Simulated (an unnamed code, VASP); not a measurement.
# HC20: VASP beside the unnamed code

Contents of INCAR:

```
PREC = Accurate
ENCUT = 520
EDIFF = 1E-7
ISMEAR = 0
SIGMA = 0.1
LREAL = Auto
LASPH = True
NELM = 60
ALGO = Normal
ISIF = 2
LWAVE = False
LCHARG = False
LDIPOL = True
IDIPOL = 3
DIPOL = 0.5 0.5 0.305
GGA = PE
IVDW = 12
NBANDS = 56
```

File KPOINTS:

```
Automatic mesh
0
Gamma
  6 4 1
```

Contents of POSCAR:

```
HC20
1.0
    4.9292027291      0.0000000000      0.0000000000
    0.0000000000      6.8054113579      0.0000000000
    0.0000000000      0.0000000000     22.2346643469
C H
20 1
Direct
    0.3122885183      0.2500141188      0.1798992752
    0.8122885183      0.2500141188      0.1798992752
    0.0622635010      0.2500141188      0.2119095571
    0.5622635010      0.2500141188      0.2119095571
    0.1871989222      0.7499858812      0.2279080302
    0.6871989222      0.7499858812      0.2279080302
    0.4371739048      0.7499858812      0.2599183120
    0.9371739048      0.7499858812      0.2599183120
    0.0621093260      0.2500141188      0.2759167852
    0.5621093260      0.2500141188      0.2759167852
    0.3120409925      0.2500133946      0.3071026518
    0.8120409925      0.2500133946      0.3071026518
    0.4371093881      0.7499905632      0.3309339292
    0.9371093881      0.7499905632      0.3309339292
    0.1866551682      0.7499900467      0.3565506911
    0.6866551682      0.7499900467      0.3565506911
    0.3119519864      0.2500147752      0.3740490919
    0.8119519864      0.2500147752      0.3740490919
    0.0621664184      0.2500173699      0.4018349100
    0.5621664184      0.2500173699      0.4018349100
    0.3121664184      0.5833507033      0.5502518120
```

Input for the unnamed code:

```yaml
crystal:
  lattice:
    - [4.9292027291, 0.0, 0.0]
    - [0.0, 6.8054113579, 0.0]
    - [0.0, 0.0, 22.2346643469]
  atoms:
    - { symbol: C, position: [0.3122885183, 0.2500141188, 0.1798992752] }
    - { symbol: C, position: [0.8122885183, 0.2500141188, 0.1798992752] }
    - { symbol: C, position: [0.062263501, 0.2500141188, 0.2119095571] }
    - { symbol: C, position: [0.562263501, 0.2500141188, 0.2119095571] }
    - { symbol: C, position: [0.1871989222, 0.7499858812, 0.2279080302] }
    - { symbol: C, position: [0.6871989222, 0.7499858812, 0.2279080302] }
    - { symbol: C, position: [0.4371739048, 0.7499858812, 0.259918312] }
    - { symbol: C, position: [0.9371739048, 0.7499858812, 0.259918312] }
    - { symbol: C, position: [0.062109326, 0.2500141188, 0.2759167852] }
    - { symbol: C, position: [0.562109326, 0.2500141188, 0.2759167852] }
    - { symbol: C, position: [0.3120409925, 0.2500133946, 0.3071026518] }
    - { symbol: C, position: [0.8120409925, 0.2500133946, 0.3071026518] }
    - { symbol: C, position: [0.4371093881, 0.7499905632, 0.3309339292] }
    - { symbol: C, position: [0.9371093881, 0.7499905632, 0.3309339292] }
    - { symbol: C, position: [0.1866551682, 0.7499900467, 0.3565506911] }
    - { symbol: C, position: [0.6866551682, 0.7499900467, 0.3565506911] }
    - { symbol: C, position: [0.3119519864, 0.2500147752, 0.3740490919] }
    - { symbol: C, position: [0.8119519864, 0.2500147752, 0.3740490919] }
    - { symbol: C, position: [0.0621664184, 0.2500173699, 0.40183491] }
    - { symbol: C, position: [0.5621664184, 0.2500173699, 0.40183491] }
    - { symbol: H, position: [0.3121664184, 0.5833507033, 0.550251812] }
basis:
  ecutwfc: 420
kpoints:
  mp_grid: { grid: [6, 4, 1] }
hamiltonian:
  xc: pbe
  pseudopotentials: { kind: paw, paw: { folder: soft_1 } }
  dispersion: d3bj
scf:
  occupations: { method: gaussian, width: 0.1 }
output:
  forces: true
  eigenvalues: true
  write_density: true
  write_potential: true
  elf: true
  volumetric_format: npy
efield:
  axis: 3
  dipole_correction: true
  ramp_width: 0.04
```

Alike in both runs: task single point; functional PBE; dispersion D3(BJ); k mesh 6 × 4 × 1; occupations gaussian, width 0.1 eV; no spin polarisation.

|  | VASP | unnamed code |
| --- | --- | --- |
| version | VASP 6.6.1 | unnamed code |
| potentials or method | VASP PAW PBE potentials, release 64 (C, H) | scalar-relativistic, plane waves, PAW |
| plane-wave cutoff (eV) | 520 | 420 |
| valence electrons in the cell | 81 | 81 |

|  | VASP | unnamed code | unnamed code less VASP |
| --- | --- | --- | --- |
| gap on the k mesh at the Fermi level (eV) | none | none | - |
| rms of the force components (eV/Å) | 1.094 | 1.102 | +0.0075 |

Atom by atom the forces differ by 0.012 eV/Å (rms over components). A gap of «none» marks a metal or a gap that the smearing closes. The unnamed code's warnings: vacuum below fermi, xc potential rough in thin density.

Run times:

|  | VASP | unnamed code |
| --- | --- | --- |
| wall time | not given | 74 s |
| run on | 1 core | 4 threads |
| processor | Intel Xeon Platinum 8488C (Sapphire Rapids) | Arm Neoverse N1 |
| launch command | `mpirun -np 1 vasp_std > vasp.out` | `dft run input.yaml --threads 4 --pin off --max-ram 12288MiB --backend cpu --events-out ev --progress --plain --runs-dir out` |

Each time is that of a single run on a shared host, so it is rough. A time includes anything else that the run computed. The unnamed code was a development build.
